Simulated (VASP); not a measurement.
# GaAs: single point with LDA

Crystal: GaAs.

```xyz
32
Lattice="-5.6034 5.6034 -5.6034 5.6034 -5.6034 -5.6034 -5.6034 -5.6034 5.6034" Properties=species:S:1:pos:R:3 pbc="T T T"
Ga    2.8017   -2.8017   -5.6034
Ga    2.8017   -5.6034   -2.8017
Ga   -2.8017   -2.8017   -5.6034
Ga    0.0000    0.0000   -5.6034
Ga   -2.8017   -5.6034   -2.8017
Ga    0.0000   -2.8017   -2.8017
Ga    0.0000   -5.6034    0.0000
Ga   -2.8017    2.8017   -5.6034
Ga   -5.6034   -2.8017   -2.8017
Ga   -2.8017    0.0000   -2.8017
Ga   -2.8017   -2.8017    0.0000
Ga    0.0000    0.0000    0.0000
Ga   -2.8017   -5.6034    2.8017
Ga   -5.6034    2.8017   -2.8017
Ga   -5.6034    0.0000    0.0000
Ga   -5.6034   -2.8017    2.8017
As   -4.2025    1.4008   -1.4008
As    1.4008   -7.0042   -4.2025
As   -4.2025   -4.2025   -7.0042
As   -1.4008   -1.4008   -7.0042
As   -4.2025   -7.0042   -4.2025
As   -1.4008   -4.2025   -4.2025
As   -1.4008   -7.0042   -1.4008
As    1.4008   -4.2025   -1.4008
As   -7.0042   -4.2025   -4.2025
As   -4.2025   -1.4008   -4.2025
As   -4.2025   -4.2025   -1.4008
As   -1.4008   -1.4008   -1.4008
As    1.4008   -1.4008   -4.2025
As   -7.0042    1.4008   -4.2025
As   -7.0042   -1.4008   -1.4008
As   -1.4008    1.4008   -4.2025
```

```json
{
 "Program": "VASP 6.6.1",
 "Task": "single point",
 "Functional": "LDA",
 "Potentials or basis": "VASP PAW LDA potentials, release 64 (Ga_d, As)",
 "Cutoff": "520 eV",
 "k mesh": "4 × 4 × 4, shifted",
 "Occupations": "gaussian, width 0.02 eV",
 "Spin": "no spin polarisation",
 "Dipole correction": "no",
 "Further INCAR settings": "LREAL = Auto; ALGO = Normal; EDIFF = 1e-07; NBANDS = 166"
}
```

```yaml
Pressure: 0.2 GPa
Band_gap_on_the_k_mesh: 1.28 eV
```

Levels at points of the mesh, in eV from the valence-band top:
| k point | band 141 | band 142 | band 143 | band 144 | band 145 | band 146 | band 147 | band 148 |
| --- | --- | --- | --- | --- | --- | --- | --- | --- |
| (0.12, 0.12, 0.12) | -0.54 | -0.54 | -0.04 | -0.04 | 1.77 | 1.77 | 1.77 | 1.80 |

Run time: 22 min on 4 MPI ranks on AMD EPYC 7571, with other jobs on the host, peak memory 0.86 GiB a rank.

Caveat: a shifted mesh leaves out Γ, where band edges can lie. A k mesh can miss the band edges.
